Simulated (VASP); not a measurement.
# InSb (I-4m2) in VASP: further runs, part 2 of 2

VASP 6.6.1. Earlier steps stand in the parts before.

## Step 3: Single point, PBE (strain +0.040 along x and y, -0.040 along z)

Input file INCAR:

```
SYSTEM = InSb
  PREC = Accurate
  ENCUT = 520
  EDIFF = 1E-6
  ISMEAR = 0
  SIGMA = 0.15
  LREAL = .False.
  LASPH = .True.
  NELM = 60
  ALGO = Normal
  ISIF = 2
  LWAVE = .False.
  LCHARG = .True.
  GGA = PE
  LELF = .True.
  LVHAR = .True.
  NBANDS = 16
```

Input file KPOINTS:

```
regular mesh
0
Gamma
  12 12 12
  0 0 0
```

Input file POSCAR:

```
InSb
1.0
    0.0000000000      3.3686640000      3.1095360000
    3.3686640000      0.0000000000      3.1095360000
    3.3686640000      3.3686640000      0.0000000000
In Sb
1 1
Direct
    0.0000000000      0.0000000000      0.0000000000
    0.7500000000      0.7500000000      0.7500000000
```

Potentials or basis: VASP PAW PBE potentials, release 64 (In_d, Sb).

On the command line:

```
$ cat potpaw_PBE.64/In_d/POTCAR potpaw_PBE.64/Sb/POTCAR > POTCAR
$ mpirun -np 1 vasp_std > vasp.out
```

OUTCAR:

```text
SYSTEM = InSb
   PREC = Accurate
   ENCUT = 520
   EDIFF = 1E-6
   ISMEAR = 0
   LREAL = .False.
   LASPH = .True.
   NELM = 60
   ISIF = 2
   GGA = PE

 ion  position               nearest neighbor table
   1  0.000  0.000  0.000-   2 2.84   2 2.84   2 2.84   2 2.84
   2  0.750  0.750  0.750-   1 2.84   1 2.84   1 2.84   1 2.84

  LATTYP: Found a body centered tetragonal cell.
 ALAT       =     4.7640103159
 C/A-ratio  =     1.3054279037

  Lattice vectors:

 A1 = (   0.0000000000,  -3.3686640000,  -3.1095360000)
[... 627 lines left out ...]
      4      -9.7489      2.00000
      5      -9.7266      2.00000
      6      -4.3348      2.00000
[... 8 lines left out ...]
     15      12.9720      0.00000
     16      13.5421      0.00000

 [... further k-points ...]
[... 5 lines left out ...]
  --------------------------------------------------------------------------------------
  -------------------------------------------------------------------------------------
  Total        0.2919451      0.2919451      1.0738427      0.0000000      0.0000000      0.0000000
  in kB        6.6278220      6.6278220     24.3786859      0.0000000      0.0000000      0.0000000
  external PRESSURE =      12.5447766 kB  Pullay stress =       0.0000000 kB

 VOLUME and BASIS-vectors are now :
 -----------------------------------------------------------------------------
  energy-cutoff  :      520.00
  volume of cell :       70.57
      direct lattice vectors                 reciprocal lattice vectors
     0.000000000  3.368664000  3.109536000    -0.148426795  0.148426795  0.160795694
     3.368664000  0.000000000  3.109536000     0.148426795 -0.148426795  0.160795694
     3.368664000  3.368664000  0.000000000     0.148426795  0.148426795 -0.160795694

 POSITION                                       TOTAL-FORCE (eV/Angst)
 -----------------------------------------------------------------------------------
      0.00000      0.00000      0.00000         0.000000      0.000000     -0.000000
      5.05300      5.05300      4.66430        -0.000000     -0.000000      0.000000
 -----------------------------------------------------------------------------------
    total drift:                               -0.000000     -0.000000      0.000001

  FREE ENERGIE OF THE ION-ELECTRON SYSTEM (eV)
  ---------------------------------------------------
  free  energy   TOTEN  =        -6.9210054875 eV

  energy  without entropy=       -6.9207689345  energy(sigma->0) =       -6.92088721
```

OSZICAR:

```text
N       E                     dE             d eps       ncg     rms          rms(c)
DAV:   1     0.112320568437E+03    0.11232E+03   -0.78748E+03  5240   0.110E+03
DAV:   2     0.132865421317E+00   -0.11219E+03   -0.10841E+03  5864   0.277E+02
DAV:   3    -0.681879060173E+01   -0.69517E+01   -0.69229E+01  6664   0.716E+01
DAV:   4    -0.701427474363E+01   -0.19548E+00   -0.19545E+00  6624   0.139E+01
DAV:   5    -0.702515226110E+01   -0.10878E-01   -0.10877E-01  7912   0.263E+00    0.390E+00
DAV:   6    -0.693121866033E+01    0.93934E-01   -0.15337E-01  7672   0.578E+00    0.226E+00
DAV:   7    -0.691929535655E+01    0.11923E-01   -0.63903E-02  6960   0.229E+00    0.603E-01
DAV:   8    -0.692029361245E+01   -0.99826E-03   -0.73289E-03  6976   0.956E-01    0.232E-01
DAV:   9    -0.692091892253E+01   -0.62531E-03   -0.91015E-04  6600   0.256E-01    0.755E-02
DAV:  10    -0.692096187132E+01   -0.42949E-04   -0.47168E-05  7232   0.467E-02    0.359E-02
DAV:  11    -0.692100360992E+01   -0.41739E-04   -0.77423E-05  6088   0.550E-02    0.242E-02
DAV:  12    -0.692100493428E+01   -0.13244E-05   -0.13447E-06  6360   0.787E-03    0.718E-03
DAV:  13    -0.692100548749E+01   -0.55321E-06   -0.13586E-06  6192   0.695E-03
   1 F= -.69210055E+01 E0= -.69208872E+01  d E =-.236553E-03
```

stdout:

```text
POSCAR found type information on POSCAR InSb
 POSCAR found :  2 types and       2 ions
 scaLAPACK will be used
 LDA part: xc-table for (Slater+PW92), standard interpolation
 POSCAR, INCAR and KPOINTS ok, starting setup
 FFT: planning ... GRIDC
 FFT: planning ... GRID_SOFT
 FFT: planning ... GRID
 WAVECAR not read
 entering main loop
```

Wall time 2 min (1 thread of Intel Xeon Platinum 8259CL at 2.50GHz (Skylake/Cascade Lake), shared host); peak memory 0.34 GiB.

What came out:

```yaml
Free_energy: -6.9210 eV
Pressure: 1.3 GPa
Band_gap_on_the_k_mesh: 0.20 eV (least direct gap 0.34 eV)
```

Levels at points of the mesh, in eV from the valence-band top:
```csv
k point,band 7,band 8,band 9,band 10,band 11,band 12
"(0.00, 0.00, 0.00)",-0.45,-0.14,-0.14,0.20,2.86,3.04
"(0.50, 0.00, 0.00)",-5.46,-1.20,-0.73,0.40,3.61,4.04
"(0.50, 0.50, 0.00)",-5.54,-2.41,-2.41,0.96,1.17,7.94
"(0.50, 0.00, 0.50)",-5.88,-2.03,-1.98,1.53,1.53,7.55
```

Caveat: the cell differs from its parent crystal (strain +0.040 along x and y, -0.040 along z); semilocal functionals underestimate gaps, and a narrow one can read as zero; spin-orbit coupling is left out, which moves the levels of the heavy elements. A k mesh can miss the band edges.

## Step 4: Single point, PBE (strain +0.080 along x and y, -0.080 along z)

Input file INCAR:

```
PREC = Accurate
ENCUT = 520
EDIFF = 1E-6
ISMEAR = 0
SIGMA = 0.15
LREAL = F
LASPH = T
NELM = 80
ALGO = Normal
ISIF = 2
LWAVE = F
LCHARG = F
GGA = PE
NBANDS = 16
```

Input file KPOINTS:

```
regular mesh
0
Gamma
  12 12 12
```

Input file POSCAR:

```
InSb
1.0
    0.0000000000      3.4982280000      2.9799720000
    3.4982280000      0.0000000000      2.9799720000
    3.4982280000      3.4982280000      0.0000000000
In Sb
1 1
Direct
    0.0000000000      0.0000000000      0.0000000000
    0.7500000000      0.7500000000      0.7500000000
```

Potentials or basis: VASP PAW PBE potentials, release 64 (In_d, Sb).

On the command line:

```
$ cat potpaw_PBE.64/In_d/POTCAR potpaw_PBE.64/Sb/POTCAR > POTCAR
$ mpirun -np 1 vasp_std > vasp.out
```

OUTCAR:

```text
PREC = Accurate
   ENCUT = 520
   EDIFF = 1E-6
   ISMEAR = 0
   LREAL = F
   LASPH = T
   NELM = 80
   ISIF = 2
   GGA = PE

 ion  position               nearest neighbor table
   1  0.000  0.000  0.000-   2 2.89   2 2.89   2 2.89   2 2.89
   2  0.750  0.750  0.750-   1 2.89   1 2.89   1 2.89   1 2.89

  LATTYP: Found a body centered tetragonal cell.
 ALAT       =     4.9472414819
 C/A-ratio  =     1.2047004420

  Lattice vectors:

 A1 = (   0.0000000000,  -3.4982280000,  -2.9799720000)
 A2 = (   0.0000000000,   3.4982280000,  -2.9799720000)
[... 626 lines left out ...]
      4     -10.0399      2.00000
      5      -9.9975      2.00000
      6      -4.5269      2.00000
[... 8 lines left out ...]
     15      12.7191      0.00000
     16      13.4850      0.00000

 [... further k-points ...]
[... 5 lines left out ...]
  --------------------------------------------------------------------------------------
  -------------------------------------------------------------------------------------
  Total       -0.5752801     -0.5752801      0.7994167      0.0000000     -0.0000000      0.0000000
  in kB      -12.6372187    -12.6372187     17.5608447      0.0000000     -0.0000000      0.0000000
  external PRESSURE =      -2.5711976 kB  Pullay stress =       0.0000000 kB

 VOLUME and BASIS-vectors are now :
 -----------------------------------------------------------------------------
  energy-cutoff  :      520.00
  volume of cell :       72.94
      direct lattice vectors                 reciprocal lattice vectors
     0.000000000  3.498228000  2.979972000    -0.142929506  0.142929506  0.167786811
     3.498228000  0.000000000  2.979972000     0.142929506 -0.142929506  0.167786811
     3.498228000  3.498228000  0.000000000     0.142929506  0.142929506 -0.167786811

 POSITION                                       TOTAL-FORCE (eV/Angst)
 -----------------------------------------------------------------------------------
      0.00000      0.00000      0.00000        -0.000000     -0.000000      0.000000
      5.24734      5.24734      4.46996         0.000000      0.000000      0.000000
 -----------------------------------------------------------------------------------
    total drift:                               -0.000000     -0.000000     -0.000002

  FREE ENERGIE OF THE ION-ELECTRON SYSTEM (eV)
  ---------------------------------------------------
  free  energy   TOTEN  =        -6.8700022689 eV

  energy  without entropy=       -6.8690741125  energy(sigma->0) =       -6.86953819
```

Wall time 2.2 min (1 thread of Intel Xeon Platinum 8259CL at 2.50GHz (Skylake/Cascade Lake), shared host); peak memory 0.36 GiB.

What came out:

* Free energy: -6.8700 eV
* Pressure: -0.3 GPa
* Band gap on the k mesh: 0.09 eV (least direct gap 0.52 eV)

Caveat: the cell differs from its parent crystal (strain +0.080 along x and y, -0.080 along z); semilocal functionals underestimate gaps, and a narrow one can read as zero; spin-orbit coupling is left out, which moves the levels of the heavy elements.

## Step 5: Single point, PBE (strain +0.080 along x and y, -0.040 along z)

Input file INCAR:

```
  PREC = Accurate
  ENCUT = 520
  EDIFF = 1E-6
  ISMEAR = 0
  SIGMA = 0.15
  LREAL = F
  LASPH = T
  NELM = 100
  ALGO = Normal
  ISIF = 2
  LWAVE = F
  LCHARG = F
  GGA = PE
  NBANDS = 16
```

KPOINTS is that of step 4.

Input file POSCAR:

```
InSb
1.0
    0.0000000000      3.4982280000      3.1095360000
    3.4982280000      0.0000000000      3.1095360000
    3.4982280000      3.4982280000      0.0000000000
In Sb
1 1
Direct
    0.0000000000      0.0000000000      0.0000000000
    0.7500000000      0.7500000000      0.7500000000
```

On the command line:

```
$ cat potpaw_PBE.64/In_d/POTCAR potpaw_PBE.64/Sb/POTCAR > POTCAR
$ mpirun -np 1 vasp_std > vasp.out
```

It took 2.4 min on 1 thread of Intel Xeon Platinum 8259CL at 2.50GHz (Skylake/Cascade Lake), shared host; peak memory 0.37 GiB.

Results (log left out):

```
Free energy            : -6.8894 eV
Pressure               : -1.5 GPa
Band gap on the k mesh : 0.20 eV (least direct gap 0.44 eV)
```

Stress tensor (GPa, compression positive):
```
-2.33  0.00  0.00
 0.00 -2.33  0.00
 0.00  0.00  0.16
```

Levels at points of the mesh, in eV from the valence-band top:
```tsv
k point	band 7	band 8	band 9	band 10	band 11	band 12
(0.00, 0.00, 0.00)	-0.94	-0.21	-0.21	0.23	2.79	3.06
(0.50, 0.00, 0.00)	-5.18	-1.20	-0.60	0.20	3.49	4.06
(0.50, 0.50, 0.00)	-5.21	-2.30	-2.30	0.81	1.19	7.48
(0.50, 0.00, 0.50)	-5.65	-1.78	-1.72	1.58	1.64	6.87
```

Caveat: the cell differs from its parent crystal (strain +0.080 along x and y, -0.040 along z); semilocal functionals underestimate gaps, and a narrow one can read as zero; spin-orbit coupling is left out, which moves the levels of the heavy elements. A k mesh can miss the band edges.

## Step 6: Single point, PBE (strain +0.080 along x and y, +0.000 along z)

Input file INCAR:

```
SYSTEM = InSb
ALGO = Normal ; EDIFF = 1E-6
ENCUT = 520 ; GGA = PE
ISIF = 2 ; ISMEAR = 0
LASPH = .TRUE. ; LCHARG = .FALSE.
LREAL = .FALSE. ; LWAVE = .FALSE.
NBANDS = 16 ; NELM = 80
PREC = Accurate ; SIGMA = 0.15
```

Input file KPOINTS:

```
k-points
0
G
  12 12 12
  0 0 0
```

Input file POSCAR:

```
InSb
1.0
    0.0000000000      3.4982280000      3.2391000000
    3.4982280000      0.0000000000      3.2391000000
    3.4982280000      3.4982280000      0.0000000000
In Sb
1 1
Direct
    0.0000000000      0.0000000000      0.0000000000
    0.7500000000      0.7500000000      0.7500000000
```

Potentials or basis: VASP PAW PBE potentials, release 64 (In_d, Sb).

On the command line:

```
$ cat potpaw_PBE.64/In_d/POTCAR potpaw_PBE.64/Sb/POTCAR > POTCAR
$ mpirun -np 1 vasp_std > vasp.out
```

OUTCAR:

```text
SYSTEM = InSb
   EDIFF = 1E-6
   ENCUT = 520
   GGA = PE
   ISIF = 2
   ISMEAR = 0
   LASPH = .TRUE.
   LREAL = .FALSE.
   NELM = 80
   PREC = Accurate

 ion  position               nearest neighbor table
   1  0.000  0.000  0.000-   2 2.96   2 2.96   2 2.96   2 2.96
   2  0.750  0.750  0.750-   1 2.96   1 2.96   1 2.96   1 2.96

  LATTYP: Found a body centered tetragonal cell.
 ALAT       =     4.9472414819
 C/A-ratio  =     1.3094570022

  Lattice vectors:

 A1 = (   0.0000000000,  -3.4982280000,  -3.2391000000)
[... 626 lines left out ...]
      4     -10.6957      2.00000
      5     -10.6739      2.00000
      6      -5.0908      2.00000
[... 8 lines left out ...]
     15      11.6112      0.00000
     16      12.1225      0.00000

 [... further k-points ...]
[... 5 lines left out ...]
  --------------------------------------------------------------------------------------
  -------------------------------------------------------------------------------------
  Total       -1.5330033     -1.5330033     -0.6650057      0.0000000      0.0000000      0.0000000
  in kB      -30.9815460    -30.9815460    -13.4395709      0.0000000      0.0000000      0.0000000
  external PRESSURE =     -25.1342210 kB  Pullay stress =       0.0000000 kB

 VOLUME and BASIS-vectors are now :
 -----------------------------------------------------------------------------
  energy-cutoff  :      520.00
  volume of cell :       79.28
      direct lattice vectors                 reciprocal lattice vectors
     0.000000000  3.498228000  3.239100000    -0.142929506  0.142929506  0.154363867
     3.498228000  0.000000000  3.239100000     0.142929506 -0.142929506  0.154363867
     3.498228000  3.498228000  0.000000000     0.142929506  0.142929506 -0.154363867

 POSITION                                       TOTAL-FORCE (eV/Angst)
 -----------------------------------------------------------------------------------
      0.00000      0.00000      0.00000        -0.000000     -0.000000      0.000000
      5.24734      5.24734      4.85865         0.000000      0.000000     -0.000000
 -----------------------------------------------------------------------------------
    total drift:                                0.000001      0.000001      0.000003

  FREE ENERGIE OF THE ION-ELECTRON SYSTEM (eV)
  ---------------------------------------------------
  free  energy   TOTEN  =        -6.8779177987 eV

  energy  without entropy=       -6.8772137806  energy(sigma->0) =       -6.87756579
```

stdout:

```text
POSCAR found type information on POSCAR InSb
 POSCAR found :  2 types and       2 ions
 scaLAPACK will be used
 LDA part: xc-table for (Slater+PW92), standard interpolation
 POSCAR, INCAR and KPOINTS ok, starting setup
 FFT: planning ... GRIDC
 FFT: planning ... GRID_SOFT
 FFT: planning ... GRID
 WAVECAR not read
 entering main loop
```

Wall time 2.1 min (1 thread of Intel Xeon Platinum 8259CL at 2.50GHz (Skylake/Cascade Lake), shared host); peak memory 0.37 GiB.

Results:

```
Free energy            : -6.8779 eV
Pressure               : -2.5 GPa
Band gap on the k mesh : 0.19 eV (least direct gap 0.29 eV)
```

Stress tensor (GPa, compression positive):
```
-3.10  0.00  0.00
 0.00 -3.10  0.00
 0.00  0.00 -1.34
```

Levels at points of the mesh, in eV from the valence-band top:
```csv
k point,band 7,band 8,band 9,band 10,band 11,band 12
"(0.00, 0.00, 0.00)",-1.06,-0.10,-0.10,0.19,2.87,3.04
"(0.50, 0.00, 0.00)",-4.98,-0.99,-0.60,0.25,3.62,3.95
"(0.50, 0.50, 0.00)",-5.13,-2.01,-2.01,1.04,1.40,7.29
"(0.50, 0.00, 0.50)",-5.40,-1.69,-1.66,1.53,1.68,6.96
```

Caveat: the cell differs from its parent crystal (strain +0.080 along x and y, +0.000 along z); semilocal functionals underestimate gaps, and a narrow one can read as zero; spin-orbit coupling is left out, which moves the levels of the heavy elements.

## Step 7: Summary

| cell | gap on the mesh (eV) | pressure (GPa) |
| --- | --- | --- |
| a = 4.498, b = 4.498, c = 4.764 Å, angles 58.0, 58.0, 64.0°, 2 atoms | 0.26 | 3.1 |
| a = 4.584, b = 4.584, c = 4.764 Å, angles 58.7, 58.7, 62.6°, 2 atoms | 0.20 | 1.3 |
| a = 4.595, b = 4.595, c = 4.947 Å, angles 57.4, 57.4, 65.1°, 2 atoms | 0.09 | -0.3 |
| a = 4.680, b = 4.680, c = 4.947 Å, angles 58.1, 58.1, 63.8°, 2 atoms | 0.20 | -1.5 |
| a = 4.768, b = 4.768, c = 4.947 Å, angles 58.7, 58.7, 62.5°, 2 atoms | 0.19 | -2.5 |

Alike in all rows: task single point; level PBE; potentials or basis VASP PAW PBE potentials, release 64 (In_d, Sb); no spin polarisation; k mesh 12 × 12 × 12; cutoff (eV) 520; smearing gaussian 0.15 eV.

Caveats: semilocal functionals underestimate gaps, and a narrow one can read as zero; spin-orbit coupling is left out, which moves the levels of the heavy elements; the cell stands under pressure (at least some runs).

Total energies depend on the potentials used, so only differences within one code and one set of settings carry meaning.
